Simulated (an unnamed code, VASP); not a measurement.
**MgSi7O15: VASP beside the unnamed code**

```
Si Mg O
1.0
     0.00000    5.08139    7.09441
     5.08139    0.00000    7.09441
     5.08139    5.08139    0.00000
Si Mg O
7 1 15
Direct
  0.24349 0.24424 0.44089
  0.75697 0.73421 0.95758
  0.03356 0.69990 0.16051
  0.68391 0.03299 0.50826
  0.41020 0.84091 0.35362
  0.94944 0.30885 0.88680
  0.01149 0.99953 0.30613
  0.48048 0.60192 0.82577
  0.13162 0.21551 0.68242
  0.55127 0.76490 0.12896
  0.90087 0.88138 0.32087
  0.46898 0.18774 0.43111
  0.85733 0.79251 0.04041
  0.21442 0.82615 0.40739
  0.73251 0.36471 0.90446
  0.06042 0.11840 0.08161
  0.52831 0.71309 0.53930
  0.29642 0.09404 0.31239
  0.93240 0.50366 0.90418
  0.22358 0.70321 0.01772
  0.79517 0.14236 0.46803
  0.08972 0.48425 0.32682
  0.67642 0.89574 0.73838
```

Alike in both runs: task single point; functional r2SCANh; k mesh 1 × 1 × 1; occupations fermi-dirac, width 0.01 eV; no spin polarisation.

```csv
,VASP,unnamed code
version,VASP 6.6.1,unnamed code
potentials or method,"VASP PAW PBE potentials, release 64 (Si, Mg, O)",plane-wave PAW DFT
plane-wave cutoff (eV),580,500
valence electrons in the cell,120,128
```

The unnamed code gave:

- gap on the k mesh at the Fermi level (eV): 5.90
- rms of the force components (eV/Å): 0.236

**Question.** What did VASP give for the same quantities?

**Answer.** gap on the k mesh at the Fermi level (eV): 5.91; rms of the force components (eV/Å): 0.219.

VASP's potentials were made for PBE, not for r2SCANh. Atom by atom the forces differ by 0.040 eV/Å (rms over components). VASP's potentials hold 120 valence electrons a cell and the unnamed code's 128, so a difference there can come from the potentials and not from the codes.

How long it took:

|  | VASP | unnamed code |
| --- | --- | --- |
| wall time | not given | 22 s |
| run on | 1 core | 8 threads |
| processor | Intel Xeon 8259CL | Intel Xeon at 2.5 GHz (Skylake/Cascade Lake) |
| launch command | `mpirun -np 1 vasp_gam > vasp.out` | `dft run input.yaml --threads 8 --pin off --max-ram 19783MiB --backend cpu --events-out ev --progress --plain --runs-dir out` |

Each run was timed once on a shared host, so it is rough. A time includes anything else that the run computed. The unnamed code was a development build.
